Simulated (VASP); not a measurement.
Write the native input for VASP 6.6.1 that does the following.

| Quantity | Value |
| --- | --- |
| Task | single point |
| Functional | PBE |
| Potentials or basis | VASP PAW PBE potentials, release 64 (Si, Ge_d, C) |
| Cutoff | 520 eV |
| k mesh | 1 × 1 × 1 |
| Occupations | fermi-dirac, width 0.01 eV |
| Spin | no spin polarisation |
| Dipole correction | no |
| Further INCAR settings | LREAL = Auto; ALGO = Normal; EDIFF = 1e-06; NBANDS = 88 |

The structure of Si15GeC15 (a cell with a defect) lies in POSCAR:

```
Si15GeC15
1.0
    6.1879230300      0.0000000600      0.0000000000
   -3.0939615600      5.3588985100      0.0000000000
    0.0000000000      0.0000000000     10.1287833600
Si Ge C
15 1 15
Direct
    0.3347868745      0.1699175639      0.9401582265
    0.0055655921      0.0102287811      0.6971068241
   -0.0012691968     -0.0033936078      0.1889141007
    0.3355378348      0.6701955585      0.9391893046
    0.2125592407      0.7922484405      0.4236786243
    0.0014048134      0.5073139554      0.6917673872
    0.0000648937      0.4980348098      0.1872758981
    0.8360214717      0.1699214770      0.9401575354
    0.6715271392      0.3421219783      0.4410047921
    0.5054806421      0.0100535529      0.6912039434
    0.5013542072      0.0018449631      0.1858697075
    0.8353169391      0.6697387426      0.9398124791
    0.5805974009      0.7922202589      0.4236910641
    0.5068206075      0.5073020070      0.6917632406
    0.4988299915      0.4980409622      0.1872961374
    0.1630323479      0.3250895659      0.4417808972
    0.3375208733      0.1743716508      0.7515642037
    0.1642988246      0.3277501873      0.2421846645
    0.0010116765      0.0011354945      0.0006265313
    0.3371934547      0.6734725379      0.7481491834
    0.1677437042      0.8313025488      0.2452085223
   -0.0104902541      0.5010505416      0.5063864847
    0.0030813410      0.5029093189     -0.0013138794
    0.8377518741      0.1743654872      0.7515640062
    0.6681914541      0.3355191289      0.2496095444
    0.5113639393      0.0217658478      0.5057809826
    0.5018655058      0.0028494605     -0.0016776941
    0.8389799951      0.6770538652      0.7511155812
    0.6644247175      0.8313083280      0.2452197773
    0.5124572781      0.5010085495      0.5063931982
    0.5007126106      0.5029141651     -0.0013038091
```

The input as run:

INCAR

```
PREC = Accurate
ENCUT = 520
EDIFF = 1E-6
ISMEAR = -1
SIGMA = 0.01
LREAL = Auto
LASPH = True
NELM = 120
ALGO = Normal
ISIF = 2
LWAVE = False
LCHARG = True
GGA = PE
LELF = True
LVHAR = True
NBANDS = 88
GGA_COMPAT = False
```

KPOINTS

```
regular mesh
0
Gamma
  1 1 1
```

Potentials or basis: VASP PAW PBE potentials, release 64 (Si, Ge_d, C).

The run is started by

```bash
$ cat potpaw_PBE.64/Si/POTCAR potpaw_PBE.64/Ge_d/POTCAR potpaw_PBE.64/C/POTCAR > POTCAR
$ mpirun -np 1 vasp_gam > vasp.out
```

Results of the run:

| Item | Value |
| --- | --- |
| Pressure | 7.2 GPa |
| Largest force | 0.025 eV/Å |
| Band gap on the k mesh | 0.68 eV |

Caveat: the k points lie up to 1.17 Å⁻¹ apart, too coarse for converged energies, forces and pressures.

Wall time 63 s on 1 thread of Intel Xeon 8481C, on a shared host, peak memory 0.4 GiB.
